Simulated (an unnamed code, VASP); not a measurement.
## GaN in VASP and in the unnamed code

```
Ga N
1.0
     0.00000    2.27144    2.27144
     2.27144    0.00000    2.27144
     2.27144    2.27144    0.00000
Ga N
1 1
Direct
  0.00000 0.00000 0.00000
  0.25000 0.25000 0.25000
```

Change from the starting cell: hydrostatic strain +1.0%.

Alike in both runs: task single point; functional r2SCAN; k mesh 10 × 10 × 10; no spin polarisation.

```csv
,VASP,unnamed code
version,VASP 6.6.1,unnamed code
potentials or method,"VASP PAW PBE potentials, release 64 (Ga_d, N_h)","plane waves, PAW"
plane-wave cutoff (eV),1460,500
occupations,"gaussian, width 0.01 eV",fixed
valence electrons in the cell,18,18
```

The unnamed code gave:

| Quantity | Value |
| --- | --- |
| gap on the k mesh at the Fermi level (eV) | 1.97 |
| pressure (GPa) | -5.5 |

Question: Which values does VASP return?

Answer: gap on the k mesh at the Fermi level (eV): 1.96; pressure (GPa): -4.5.

VASP's potentials were made for PBE, not for r2SCAN.

Cost of the runs:

- unnamed code: 7.3 s of wall time on 2 threads (processor not recorded), started by `dft run input.yaml --threads 2 --pin off --max-ram 2211MiB --backend cpu --events-out ev --progress --plain --runs-dir out`.

Each time is that of a single run on a shared host, so it is rough. A time includes anything else that the run computed. The unnamed code was a development build. These times show the scale of the cost.
